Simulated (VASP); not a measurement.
Write the native input for VASP 6.6.1 that does the following.

* Task: single point
* Functional: LDA
* Potentials or basis: VASP PAW LDA potentials, release 64 (Si, O)
* Cutoff: 600 eV
* k mesh: 6 × 6 × 4
* Occupations: gaussian, width 0.02 eV
* Spin: no spin polarisation
* Dipole correction: no
* Further INCAR settings: ALGO = Normal; EDIFF = 1e-06; NBANDS = 34

The structure of SiO2 (eos) lies in POSCAR:

```
SiO2
1.0
    4.7552716957      0.0000000000      0.0000000000
   -2.3776358478      4.1181860904      0.0000000000
    0.0000000000      0.0000000000      5.2822513380
Si O
3 6
Direct
    0.4556027182      0.0000000000      0.6666666667
    0.0000000000      0.4556027182      0.3333333333
    0.5443972818      0.5443972818      0.0000000000
    0.4055178568      0.2903967321      0.7678678346
    0.2903967321      0.4055178568      0.2321321654
    0.7096032679      0.1151211247      0.4345345013
    0.5944821432      0.8848788753      0.8987988320
    0.8848788753      0.5944821432      0.1012011680
    0.1151211247      0.7096032679      0.5654654987
```

This cell differs from its parent crystal: volume scaled by 0.94, then relaxed in part.

These files were run (other wordings do the same):

INCAR

```
ALGO = Normal ; EDIFF = 1E-6
ENCUT = 600 ; GGA_COMPAT = False
ISIF = 2 ; ISMEAR = 0
LASPH = True ; LCHARG = False
LREAL = False ; LWAVE = False
NBANDS = 34 ; NELM = 120
PREC = Accurate ; SIGMA = 0.02
```

KPOINTS

```
k-points
0
Gamma
  6 6 4
```

Potentials or basis: VASP PAW LDA potentials, release 64 (Si, O).

The run is started by

```bash
$ cat potpaw_LDA.64/Si/POTCAR potpaw_LDA.64/O/POTCAR > POTCAR
$ mpirun -np 1 vasp_std > vasp.out
```

It gave:

```json
{
  "Pressure": "2.9 GPa",
  "Largest force": "0.021 eV/Å",
  "Band gap on the k mesh": "6.04 eV, indirect (least direct gap 6.26 eV)"
}
```

Run time: 2.1 min on 1 thread of Intel Xeon 8259CL (shared host), peak memory 0.23 GiB.
